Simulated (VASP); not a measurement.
Write the native input for VASP 6.6.1 that does the following.

| Property | Result |
| --- | --- |
| Task | single point |
| Functional | PBEsol |
| Potentials or basis | VASP PAW PBE potentials, release 64 (In_d, Sb, Al) |
| Cutoff | 400 eV |
| k mesh | 4 × 3 × 4 |
| Occupations | fermi-dirac, width 0.05 eV |
| Spin | collinear spin |
| Starting moments | [1.0, 1.0, 1.0, 1.0] μB |
| Dipole correction | no |
| Further INCAR settings | ALGO = Normal; EDIFF = 1e-06; NBANDS = 25 |

The structure of AlInSb2 lies in POSCAR:

```
AlInSb2
1.0
    3.2600430000     -3.2600430000      0.0000000000
    0.0000000000      0.0000000000      6.5200850000
   -3.1013010000     -3.1013010000      0.0000000000
In Sb Al
1 2 1
Direct
    0.9970850000      0.0247360000      0.9833570000
    0.9775890000      0.2658750000      0.5030780000
    0.5236510000      0.7595820000      0.9862740000
    0.4924550000      0.5021310000      0.5578900000
```

One way to write it, as run:

INCAR

```
ALGO     = Normal         # electronic algorithm
EDIFF    = 1E-6           # SCF threshold, eV
ENCUT    = 400            # plane-wave cutoff, eV
GGA      = PS             # functional
GGA_COMPAT= F            
ISIF     = 2              # what is computed and relaxed
ISMEAR   = -1             # smearing method
ISPIN    = 2              # spin polarisation
LASPH    = T              # aspherical terms in the spheres
LCHARG   = T              # write CHGCAR
LELF     = T              # ELF
LORBIT   = 11             # projections on sites
LREAL    = F              # projectors in reciprocal space
LVHAR    = T            
LWAVE    = F              # write WAVECAR
MAGMOM   = 1 1 1 1        # initial moments
NBANDS   = 25             # bands
NELM     = 200            # most SCF steps
PREC     = Accurate       # precision mode
SIGMA    = 0.05           # smearing width, eV
```

KPOINTS

```
k-points
0
Gamma
  4 3 4
```

Potentials or basis: VASP PAW PBE potentials, release 64 (In_d, Sb, Al).

Launch:

```bash
$ cat potpaw_PBE.64/In_d/POTCAR potpaw_PBE.64/Sb/POTCAR potpaw_PBE.64/Al/POTCAR > POTCAR
$ mpirun -np 1 vasp_std > vasp.out
```

It gave:

```
Pressure                                              : 0.1 GPa
Largest force                                         : 1.790 eV/Å
Band gap on the k mesh                                : 0.19 eV
Net moment                                            : 0.00 μB per cell
Valence electrons inside the program's atomic spheres : In 11.49; Sb 2.52, 2.50; Al 0.74
```

Caveat: semilocal functionals underestimate gaps, and a narrow one can read as zero; the PAW data sets were made with another functional, which shifts forces and pressure a little; spin-orbit coupling is left out, which moves the levels of the heavy elements.

Wall time 2.5 min on 1 thread of Intel Xeon 8259CL, with other jobs on the host, peak memory 0.28 GiB.
